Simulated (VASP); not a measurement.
Crystal: Nd3Si2I.

```
Nd Si I
1.0
    -2.34331    2.34331    5.94062
     2.34331   -2.34331    5.94062
     2.34331    2.34331   -5.94062
Nd Si I
3 2 1
Direct
  0.75000 0.25000 0.50000
  0.50000 0.50000 0.00000
  0.25000 0.75000 0.50000
  0.69071 0.69071 0.00000
  0.30929 0.30929 0.00000
  0.00000 0.00000 0.00000
```

The cell was generated, and may not be a known phase.

| Item | Value |
| --- | --- |
| Program | VASP 6.6.1 |
| Task | relaxation of cell and atoms |
| Functional | PBE |
| Potentials or basis | VASP PAW PBE potentials, release 64 (Nd_3, Si, I), 4f in core |
| Cutoff | 500 eV |
| k mesh | 4 × 4 × 4 |
| Occupations | gaussian, width 0.15 eV |
| Spin | no spin polarisation |

At the start: pressure 46.8 GPa; volume 21.75 Å³/atom.

Problem. Where does the relaxation end?

Solution. Over 11 steps the energy falls by 1634.0 meV/atom and the volume is 38.03 Å³/atom (+74.9 %); space group I4/mmm (No. 139, to 0.1 Å) before and after.

The path:
| step | energy change (eV) | largest force (eV/Å) | pressure (GPa) | volume (Å³) |
| --- | --- | --- | --- | --- |
| 1 | 0.0000 | 1.8369 | 46.84 | 130.48 |
| 2 | -8.1848 | 0.5849 | -5.79 | 291.12 |
| 3 | -9.6423 | 0.3548 | 0.40 | 223.72 |
| 4 | -9.6442 | 0.3734 | -0.06 | 226.48 |
| 5 | -9.6576 | 0.3249 | -0.08 | 226.88 |
| 6 | -9.6919 | 0.1653 | -0.14 | 228.08 |
| 7 | -9.7268 | 0.2282 | -0.30 | 230.41 |
| 8 | -9.7349 | 0.2103 | -0.27 | 230.35 |
| 9 | -9.7564 | 0.1588 | -0.18 | 230.15 |
| 10 | -9.7867 | 0.0648 | -0.03 | 229.63 |
| 11 | -9.8038 | 0.0683 | 0.22 | 228.18 |

Final structure:
```
CELL_PARAMETERS angstrom
-2.67147 2.67147 7.99311
2.67147 -2.67147 7.99311
2.67147 2.67147 -7.99311
ATOMIC_POSITIONS crystal
Nd 0.75000 0.25000 0.50000
Nd 0.50000 0.50000 0.00000
Nd 0.25000 0.75000 0.50000
Si 0.67474 0.67474 0.00000
Si 0.32526 0.32526 0.00000
I 0.00000 0.00000 0.00000
```

Caveat: the k points lie up to 0.31 Å⁻¹ apart in the final cell, too coarse for converged energies and pressures of a metal; the volume moved by over 15 % at a fixed basis, so the end points are rough; the run has no spin polarisation; the relaxation stopped at a loose force limit of 0.08 eV/Å, so its end isn't a converged minimum.

Timing: the PBE cell relaxation behind this (6 atoms in its input) took 16 min on one MPI rank of Intel Xeon Platinum 8259CL (Skylake/Cascade Lake). Command: `mpirun -np 1 vasp_std > vasp.out`. The host was shared, so the time is rough.
